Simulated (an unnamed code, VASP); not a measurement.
CuF: VASP beside the unnamed code

```xyz
4
Lattice="2.7898 0.0000 0.0000 -1.3949 2.4160 0.0000 0.0000 0.0000 6.7211" Properties=species:S:1:pos:R:3 pbc="T T T"
Cu    0.0000    1.6107    0.3091
Cu    1.3949    0.8053    3.6696
F     0.0000    1.6107    2.2113
F     1.3949    0.8053    5.5719
```

Alike in both runs: task single point; functional LDA; k mesh 12 × 12 × 4; occupations fermi-dirac, width 0.02 eV; no spin polarisation.

|  | VASP | unnamed code |
| --- | --- | --- |
| version | VASP 6.6.1 | unnamed code |
| potentials or method | VASP PAW LDA potentials, release 64 (Cu, F) | plane waves, PAW |
| plane-wave cutoff (eV) | 520 | 420 |
| valence electrons in the cell | 36 | 52 |

|  | VASP | unnamed code | unnamed code less VASP |
| --- | --- | --- | --- |
| pressure (GPa) | -6.9 | -7.1 | -0.20 |
| traceless stress, the component that is largest in VASP (GPa) | -1.60 | -2.09 | -0.494 |
| rms of the force components (eV/Å) | 0.022 | 0.013 | -0.0096 |

LDA's correlation is that of Perdew and Zunger in VASP and of Perdew and Wang (1992) in the unnamed code. Atom by atom the forces differ by 0.035 eV/Å (rms over components). VASP's potentials hold 36 valence electrons a cell and the unnamed code's 52, so a difference there can come from the potentials and not from the codes.

Cost of the runs:

- unnamed code: 5.2 s of wall time on 2 threads of an Arm Neoverse V1, started by `dft run input.yaml --threads 2 --pin off --max-ram 2211MiB --backend cpu --events-out ev --progress --plain --runs-dir out`.

Each run was timed once on a host shared with other jobs, which can slow it. A run may also have computed things that aren't shown. The unnamed code was a development build.
